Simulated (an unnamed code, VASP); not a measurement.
One calculation of Os, two programs

File INCAR:

```
PREC = Accurate
ENCUT = 520
EDIFF = 1E-7
ISMEAR = -1
SIGMA = 0.1
LREAL = False
LASPH = True
NELM = 150
ALGO = Normal
ISIF = 2
LWAVE = False
LCHARG = False
MAGMOM = 0 0 0
LORBIT = 11
LSORBIT = True
GGA_COMPAT = False
LORBMOM = True
LMAXMIX = 4
GGA = CA
NBANDS = 19
```

Contents of KPOINTS:

```
regular mesh
0
Gamma
  12 12 12
```

POSCAR

```
Os
1.0
    2.5170771292      0.0000000000      0.0000000000
    0.0000000000      2.5170771292      0.0000000000
    0.0000000000      0.0000000000      2.5170771292
Os
1
Direct
    0.0000000000      0.0000000000      0.0000000000
```

Input for the unnamed code:

```yaml
crystal:
  lattice:
    - [2.5170771292, 0.0, 0.0]
    - [0.0, 2.5170771292, 0.0]
    - [0.0, 0.0, 2.5170771292]
  atoms:
    - { symbol: Os, position: [0.0, 0.0, 0.0] }
hamiltonian:
  xc: lda
  pseudopotentials:
    kind: paw_fr
    paw:
      Os: "pseudopotentials/Os.paw"
basis:
  ecutwfc: 420
  fft_grid_basis: typed
kpoints:
  mp_grid: { grid: [12, 12, 12], shift: [0, 0, 0] }
magnetization:
  noncollinear: true
  spin_orbit: true
scf:
  occupations: { method: fermi_dirac, width: 0.1 }
output:
  write_density: true
  write_potential: true
  elf: true
  volumetric_format: npy
```

Alike in both runs: task single point; functional LDA; k mesh 12 × 12 × 12; occupations fermi-dirac, width 0.1 eV; non-collinear spin, spin-orbit coupling.

```csv
,VASP,unnamed code
version,VASP 6.6.1,unnamed code
potentials or method,"VASP PAW LDA potentials, release 64 (Os), cutoff 520 eV","plane waves (420 eV) with PAW, fully relativistic with spin-orbit coupling"
valence electrons in the cell,8,16
```

```csv
,VASP,unnamed code,unnamed code less VASP
net moment per atom (μB),0.00,0.00,0.000
```

LDA's correlation is that of Perdew and Zunger in VASP and of Perdew and Wang (1992) in the unnamed code. VASP's potentials hold 8 valence electrons a cell and the unnamed code's 16, so a difference there can come from the potentials and not from the codes.

Time and hardware:

|  | unnamed code | VASP |
| --- | --- | --- |
| wall time | 2.7 s | not given |
| run on | 2 threads | 1 core |
| processor | Intel Xeon Platinum 8488C (Sapphire Rapids) | Intel Xeon 6975P-C (Granite Rapids) |
| launch command | not recorded | `mpirun -np 1 vasp_ncl > vasp.out` |

Each time is that of a single run on a host shared with other jobs, which can slow it. A time includes anything else that the run computed. The unnamed code was a development build.
